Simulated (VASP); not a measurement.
Here is a VASP 6.6.1 calculation.

The input INCAR:

```
SYSTEM = ZrN
PREC = Accurate ; ENCUT = 520
EDIFF = 1E-6 ; ISMEAR = 0
SIGMA = 0.05 ; LREAL = .FALSE.
LASPH = .TRUE. ; NELM = 120
ALGO = Normal ; ISIF = 2
LWAVE = .FALSE. ; LCHARG = .FALSE.
GGA = PE ; NBANDS = 25
GGA_COMPAT = .FALSE. ; NELMDL = -8
```

Contents of KPOINTS:

```
Automatic mesh
0
G
  6 6 6
  0 0 0
```

File POSCAR:

```
ZrN
1.0
    0.0000000000      2.3000000000      2.3000000000
    2.3000000000      0.0000000000      2.3000000000
    5.1773502692      5.1773502692     -0.5773502692
Zr N
2 2
Direct
    0.5264063111      0.5264063111      0.2103905333
    0.5792189333      0.5792189333      0.6311716000
    0.0000000000      0.0000000000      0.0000000000
    0.0528126222      0.0528126222      0.4207810667
```

Potentials or basis: VASP PAW PBE potentials, release 64 (Zr_sv, N).

Run with:

```sh
$ cat potpaw_PBE.64/Zr_sv/POTCAR potpaw_PBE.64/N/POTCAR > POTCAR
$ mpirun -np 1 vasp_std > vasp.out
```

(1) Predict the largest force.

(2) What does it give for the band gap on the k mesh?

## Answers

(1) 2.738 eV/Å.

(2) zero (bands 17 and 18 overlap by 0.26 eV).

Caveat: the k points lie up to 0.38 Å⁻¹ apart.

Cost: the PBE single point behind this (4 atoms in its input) took 48 s (wall time) on one MPI rank of Intel Xeon Platinum 8259CL (Skylake/Cascade Lake). The host was shared with other jobs.
